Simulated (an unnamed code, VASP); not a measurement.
# One calculation of As2CO3, two programs

File INCAR:

```
SYSTEM = As2CO3
PREC = Accurate
ENCUT = 600
EDIFF = 1E-6
ISMEAR = 0
SIGMA = 0.1
LREAL = .False.
LASPH = .True.
NELM = 60
ALGO = Fast
ISIF = 3
LWAVE = .False.
LCHARG = .False.
GGA = PE
IBRION = 2
NSW = 90
EDIFFG = -0.04
```

File KPOINTS:

```
regular mesh
0
Gamma
  6 6 4
  0 0 0
```

File POSCAR:

```
As2CO3
1.0
    4.1111371400      0.0000000000      0.0000000000
   -2.0555685700      3.5603492000      0.0000000000
    0.0000000000      0.0000000000      6.5747606400
As C O
2 1 3
Direct
    0.6666666700      0.3333333300      0.7445280600
    0.3333333300      0.6666666700      0.2554719400
    0.0000000000      0.0000000000      0.0000000000
    0.0000000000      0.0000000000      0.5000000000
    0.6666666700      0.3333333300      0.3533428000
    0.3333333300      0.6666666700      0.6466572000
```

Input for the unnamed code:

```yaml
crystal:
  lattice:
    - [4.11113714, 0.0, 0.0]
    - [-2.05556857, 3.5603492, 0.0]
    - [0.0, 0.0, 6.57476064]
  atoms:
    - { symbol: As, position: [0.66666667, 0.33333333, 0.74452806] }
    - { symbol: As, position: [0.33333333, 0.66666667, 0.25547194] }
    - { symbol: C, position: [0.0, 0.0, 0.0] }
    - { symbol: O, position: [0.0, 0.0, 0.5] }
    - { symbol: O, position: [0.66666667, 0.33333333, 0.3533428] }
    - { symbol: O, position: [0.33333333, 0.66666667, 0.6466572] }
basis:
  ecutwfc: 420
kpoints:
  mp_grid: { grid: [6, 6, 4] }
hamiltonian:
  xc: pbe
scf:
  occupations: { method: gaussian, width: 0.1 }
  lower_state_search: "off"
output:
  forces: true
  stress: true
  eigenvalues: true
relax:
  adjacent_minimum: "off"
  f_tol: 0.04
  max_steps: 70
  cell: { stress_tol: 0.4 }
```

Change from the starting cell: species swapped into the Li3NdSb2 type (P-3m1, No. 164).

Alike in both runs: task relaxation of cell and atoms; functional PBE; k mesh 6 × 6 × 4; occupations gaussian, width 0.1 eV; no spin polarisation.

|  | VASP | unnamed code |
| --- | --- | --- |
| version | VASP 6.6.1 | unnamed code |
| potentials or method | VASP PAW PBE potentials, release 64 (As, C, O) | scalar-relativistic, plane waves, PAW |
| plane-wave cutoff (eV) | 600 | 420 |
| valence electrons in the cell | 32 | 52 |

|  | VASP | unnamed code | unnamed code less VASP |
| --- | --- | --- | --- |
| gap on the k mesh at the Fermi level, each at its own relaxed structure (eV) | none | none | - |
| relaxed volume (Å³/atom) | 10.54 | 10.65 | +0.112 |
| relaxed length of the cell vector where the two differ most in proportion (Å) | 4.059 | 4.087 | +0.0288 |

A gap of «none» marks a metal or a gap that the smearing closes. VASP's potentials hold 32 valence electrons a cell and the unnamed code's 52, so a difference there can come from the potentials and not from the codes.

Noted on VASP's run: the volume moved by over 15 %.

Time and hardware:

- unnamed code: 110 s of wall time on 1 thread of an Arm Neoverse N1, started by `dft run input.yaml --threads 1 --pin off --max-ram 2560MiB --backend cpu --events-out ev --progress --plain --runs-dir out`.

Each run was timed once on a shared host, so it is rough. The unnamed code's time covers its whole relaxation, of 14 steps. The unnamed code was a development build. These times show the scale of the cost.
